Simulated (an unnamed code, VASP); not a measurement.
**Two plane-wave programs on Te**

```
CELL_PARAMETERS angstrom
3.74587 -2.10063 0.00000
3.74587 2.10063 0.00000
0.00000 0.00000 8.31425
ATOMIC_POSITIONS crystal
Te 0.75001 0.24999 0.12496
Te 0.74999 0.25001 0.62496
Te 0.24999 0.75001 0.87504
Te 0.25001 0.74999 0.37504
```

Alike in both runs: functional PBEsol; k mesh 4 × 4 × 2; occupations gaussian, width 0.1 eV; no spin polarisation.

The unnamed code relaxed the structure, and its values are those at the end. VASP's run is a single point on that final structure, the one shown.

|  | VASP | unnamed code |
| --- | --- | --- |
| version | VASP 6.6.1 | unnamed code |
| potentials or method | VASP PAW PBE potentials, release 64 (Te) | scalar-relativistic, plane waves, PAW |
| plane-wave cutoff (eV) | 520 | 420 |
| valence electrons in the cell | 24 | 64 |

|  | VASP | unnamed code | unnamed code less VASP |
| --- | --- | --- | --- |
| gap on the k mesh at the Fermi level (eV) | none | none | - |
| pressure (GPa) | 0.1 | 0.1 | -0.05 |

VASP's potentials were made for PBE, not for PBEsol. A gap of «none» marks a metal or a gap that the smearing closes. With one functional, cell and mesh, what is left measures potentials, basis and numerics. VASP's potentials hold 24 valence electrons a cell and the unnamed code's 64, so a difference there can come from the potentials and not from the codes.

The k mesh is coarse, so the values compare programs but aren't converged. Spin-orbit coupling is off throughout.
